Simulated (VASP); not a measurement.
Crystal: BaTe.

```xyz
4
Lattice="4.8954 0.0000 0.0000 -2.4477 4.2395 0.0000 0.0000 0.0000 8.5841" Properties=species:S:1:pos:R:3 pbc="T T T"
Ba    0.0000    0.0000    0.0000
Ba    0.0000    0.0000    4.2920
Te    0.0000    2.8263    2.1460
Te    2.4477    1.4132    6.4381
```

Base run:

* Program: VASP 6.6.1
* Functional: r2SCAN
* Potentials or basis: VASP PAW PBE potentials, release 64 (Ba_sv, Te)
* Cutoff: 520 eV
* k mesh: 6 × 6 × 4
* Occupations: gaussian, width 0.01 eV
* Spin: no spin polarisation

Its results: band gap on the k mesh 2.05 eV (least direct gap 2.10 eV); pressure 0.3 GPa.

**Question.** The run is repeated on the same cell with these changes: functional from r2SCAN to LDA; potentials or basis from VASP PAW PBE potentials, release 64 (Ba_sv, Te) to VASP PAW LDA potentials, release 64 (Ba_sv, Te). What comes out?

**Answer.** Band gap on the k mesh 1.53 eV (least direct gap 1.58 eV); pressure -2.0 GPa.

Caveats: spin-orbit coupling is left out, which moves the levels of the heavy elements; the PAW data sets were made with another functional, which shifts forces and pressure a little (at least some runs).

A k mesh can miss the band edges.

Wall times with 4 atoms in the input: LDA single point, 28 s; r2SCAN single point, 2 min. They ran on one MPI rank of Intel Xeon 6975P-C (Granite Rapids). Launch command: `mpirun -np 1 vasp_std > vasp.out`. This isn't a like-for-like benchmark. The hosts were shared, so the times are rough.
